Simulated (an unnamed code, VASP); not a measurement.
**Pt: VASP beside the unnamed code**

File POSCAR:

```
Pt
1.0
    0.0000000000      1.9579000000      2.0557950000
    1.9579000000      0.0000000000      2.0557950000
    1.9579000000      1.9579000000      0.0000000000
Pt
1
Direct
    0.0000000000      0.0000000000      0.0000000000
```

The input INCAR.step1:

```
SYSTEM = Pt
PREC     = Accurate       ! precision mode
ENCUT    = 520            ! plane-wave cutoff, eV
ISMEAR   = 0              ! smearing method
SIGMA    = 0.15           ! smearing width, eV
LREAL    = .FALSE.        ! projectors in reciprocal space
LASPH    = .TRUE.         ! aspherical terms in the spheres
NELM     = 60             ! most SCF steps
NBANDS   = 11             ! bands
GGA      = PE             ! functional
ALGO     = Normal         ! electronic algorithm
EDIFF    = 1E-4           ! SCF threshold, eV
LWAVE    = .TRUE.         ! write WAVECAR
LCHARG   = .FALSE.        ! write CHGCAR
```

INCAR.step2

```
SYSTEM = Pt
PREC     = Accurate       ! precision mode
ENCUT    = 520            ! plane-wave cutoff, eV
EDIFF    = 1E-6           ! SCF threshold, eV
ISMEAR   = 0              ! smearing method
SIGMA    = 0.15           ! smearing width, eV
LREAL    = .FALSE.        ! projectors in reciprocal space
LASPH    = .TRUE.         ! aspherical terms in the spheres
NELM     = 60             ! most SCF steps
ALGO     = Normal         ! electronic algorithm
ISIF     = 2              ! what is computed and relaxed
LWAVE    = .FALSE.        ! write WAVECAR
LCHARG   = .TRUE.         ! write CHGCAR
METAGGA  = R2SCAN         ! meta-GGA
LMIXTAU  = .TRUE.       
LELF     = .TRUE.         ! ELF
LVHAR    = .TRUE.       
NBANDS   = 11             ! bands
ISTART   = 1
```

The input KPOINTS:

```
Automatic mesh
0
G
  20 20 20
  0 0 0
```

Input for the unnamed code:

```yaml
crystal:
  lattice:
    - [0.0, 1.9579, 2.055795]
    - [1.9579, 0.0, 2.055795]
    - [1.9579, 1.9579, 0.0]
  atoms:
    - { symbol: Pt, position: [0.0, 0.0, 0.0] }
basis:
  ecutwfc: 500
kpoints:
  mp_grid: { grid: [20, 20, 20] }
hamiltonian:
  xc: r2scan
scf:
  occupations: { method: gaussian, width: 0.15 }
output:
  forces: true
  stress: true
  eigenvalues: true
```

Change from the starting cell: strain +0.000 along x and y, +0.050 along z, atoms carried along.

Alike in both runs: task single point; functional r2SCAN; k mesh 20 × 20 × 20; occupations gaussian, width 0.15 eV; no spin polarisation.

```csv
,VASP,unnamed code
version,VASP 6.6.1,unnamed code
potentials or method,"VASP PAW PBE potentials, release 64 (Pt)","scalar-relativistic, plane waves, PAW"
plane-wave cutoff (eV),520,500
valence electrons in the cell,10,18
```

|  | VASP | unnamed code | unnamed code less VASP |
| --- | --- | --- | --- |
| gap on the k mesh at the Fermi level (eV) | none | none | - |
| pressure (GPa) | -6.6 | -7.2 | -0.56 |
| traceless stress, the component that is largest in VASP (GPa) | -3.04 | -2.99 | +0.045 |

VASP's potentials were made for PBE, not for r2SCAN. A gap of «none» marks a metal or a gap that the smearing closes. VASP's potentials hold 10 valence electrons a cell and the unnamed code's 18, so a difference there can come from the potentials and not from the codes.

Neither program's run includes spin-orbit coupling.

How long it took:

- unnamed code: 15 s of wall time on 1 thread of an Intel Xeon Platinum 8259CL (Skylake/Cascade Lake), started by `dft run input.yaml --threads 1 --pin off --max-ram 2560MiB --backend cpu --events-out ev --progress --plain --runs-dir out`.

Each time is that of a single run on a host shared with other jobs, which can slow it. A run may also have computed things that aren't shown. The unnamed code was a development build.
